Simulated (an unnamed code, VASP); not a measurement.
# Two plane-wave programs on HfTe6Mo

```
CELL_PARAMETERS angstrom
6.67016 0.00000 0.00000
-3.33508 5.77653 0.00000
0.00000 0.00000 6.15849
ATOMIC_POSITIONS crystal
Hf 0.00000 0.00000 0.00000
Te 0.00986 0.66303 0.72512
Te 0.65317 0.66303 0.27488
Te 0.65317 0.99014 0.72512
Te 0.33697 0.34683 0.72512
Te 0.00986 0.34683 0.27488
Te 0.33697 0.99014 0.27488
Mo 0.33333 0.66667 0.00000
```

Alike in both runs: functional PBE; k mesh 3 × 3 × 3; occupations gaussian, width 0.2 eV; no spin polarisation.

The unnamed code relaxed the structure, and its values are those at the end. VASP's run is a single point on that final structure, the one shown.

```csv
,VASP,unnamed code
version,VASP 6.6.1,unnamed code
potentials or method,"VASP PAW PBE potentials, release 64 (Hf_pv, Te, Mo_sv)","scalar-relativistic, plane waves, PAW"
plane-wave cutoff (eV),500,420
valence electrons in the cell,60,136
```

```tsv
	VASP	unnamed code	unnamed code less VASP
gap on the k mesh at the Fermi level (eV)	none	none	-
pressure (GPa)	-0.1	0.0	+0.08
rms of the force components (eV/Å)	0.004	0.007	+0.0038
```

A gap of «none» marks a metal or a gap that the smearing closes. VASP's potentials hold 60 valence electrons a cell and the unnamed code's 136, so a difference there can come from the potentials and not from the codes.

The k mesh is coarse, so the values compare programs but aren't converged. Neither program's run includes spin-orbit coupling.

How long it took:

|  | unnamed code | VASP |
| --- | --- | --- |
| wall time | 85 s | not given |
| run on | 1 thread | 1 core |
| processor | Intel Xeon Platinum 8259CL (Skylake/Cascade Lake) | Intel Xeon 8259CL |
| launch command | `dft run input.yaml --threads 1 --pin off --max-ram 2560MiB --backend cpu --events-out ev --progress --plain --runs-dir out` | `mpirun -np 1 vasp_std > vasp.out` |

Each time is that of a single run on a host shared with other jobs, which can slow it. The unnamed code's time covers its whole relaxation, of 6 steps. The unnamed code was a development build. These times show the scale of the cost.
